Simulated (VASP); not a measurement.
# Si17C16 (a cell with a defect): single point with PBE

Si17C16 (a cell with a defect):

```
Si C
1.0
     4.37974    4.37974   -4.37974
    -4.37974   -4.37974   -4.37974
    -4.37974    4.37974    4.37974
Si C
17 16
Cartesian
  -2.1927 0.1872 -2.1933
  0.0006 2.1833 -2.1927
  2.1856 4.3817 -2.1938
  -2.2046 4.1929 -2.2032
  -4.3919 0.0145 0.0160
  -2.1942 2.1833 0.0031
  0.0139 4.3688 0.0163
  -2.1955 2.1844 -4.3766
  -0.1885 2.1718 -6.5858
  0.0137 0.0146 -4.3894
  2.1885 2.1826 -4.1906
  -4.1933 2.1839 2.1892
  -6.5751 0.0019 -2.1928
  -4.3789 2.1845 -2.1941
  -0.0126 -0.0110 -0.0100
  -2.2065 -2.2069 -4.5656
  -2.1973 -2.1985 -2.1956
  -1.1236 -1.1233 -3.2559
  1.0651 1.0654 -3.2564
  3.3095 3.3097 -3.2544
  -1.0695 3.2519 -3.3110
  -3.2576 -1.1239 -1.1219
  -1.0703 1.1229 -1.0683
  1.0670 3.3104 -1.1262
  -1.1279 1.0671 -5.4470
  -3.2675 -3.2669 -3.2657
  -3.3126 3.2518 -1.0678
  -1.1225 5.5010 -1.1203
  -3.2584 1.0654 1.0670
  -1.1282 3.3105 1.0689
  -3.3144 1.1212 -3.3125
  -3.2564 3.3097 3.3116
  -5.4489 1.0669 -1.1258
```

This cell differs from its parent crystal: with an interstitial atom, then relaxed in part.

```yaml
Program: VASP 6.6.1
Task: single point
Functional: PBE
Potentials_or_basis: VASP PAW PBE potentials, release 64 (Si, C)
Cutoff: 520 eV
k_mesh: 2 × 2 × 2, shifted
Occupations: gaussian, width 0.02 eV
Spin: no spin polarisation
```

```
Pressure               : 6.1 GPa
Largest force          : 0.026 eV/Å
Band gap on the k mesh : zero (bands 66 and 67 overlap by 0.23 eV)
```

Forces in eV/Å, atoms in the order of the input:
```
Si   0.004 -0.017  0.009
Si   0.001  0.003  0.004
Si  -0.001 -0.002  0.000
Si  -0.007  0.012 -0.004
Si   0.000 -0.007 -0.010
Si   0.001  0.004 -0.002
Si  -0.006 -0.010 -0.006
Si   0.000  0.006  0.001
Si   0.021  0.000  0.004
Si  -0.008 -0.007 -0.004
Si   0.005  0.017 -0.017
Si  -0.011  0.012  0.004
Si  -0.002  0.000  0.004
Si   0.003  0.003  0.003
Si   0.005  0.002  0.006
Si   0.002  0.000  0.015
Si  -0.005  0.004 -0.002
C    0.015  0.009 -0.006
C    0.004  0.002  0.002
C   -0.010 -0.011 -0.008
C   -0.004  0.004  0.006
C   -0.004  0.010  0.012
C   -0.008 -0.002 -0.009
C    0.000 -0.003  0.002
C    0.003 -0.003 -0.003
C   -0.014 -0.018 -0.012
C    0.001  0.003  0.000
C    0.014 -0.008  0.009
C    0.001  0.003  0.007
C    0.003 -0.001 -0.004
C    0.005  0.003  0.007
C   -0.004 -0.010 -0.010
C   -0.007  0.005  0.002
```

Stress tensor (GPa, compression positive):
```
6.28 0.15 0.19
0.15 5.83 0.12
0.19 0.12 6.09
```

Levels at points of the mesh, in eV from the Fermi level:
```tsv
k point	band 62	band 63	band 64	band 65	band 66	band 67	band 68	band 69	band 70	band 71
(0.25, 0.25, 0.25)	-3.35	-3.35	-3.34	-0.03	0.24	0.24	0.30	0.75	0.75	0.81
```

Run time: 5 min on 1 thread of Intel(R) Xeon(R) Platinum 8259CL CPU @ 2.50GHz (Skylake/Cascade Lake) (shared host), peak memory 0.43 GiB.

Caveat: the k points lie up to 0.51 Å⁻¹ apart; the cell differs from its parent crystal (with an interstitial atom, then relaxed in part).
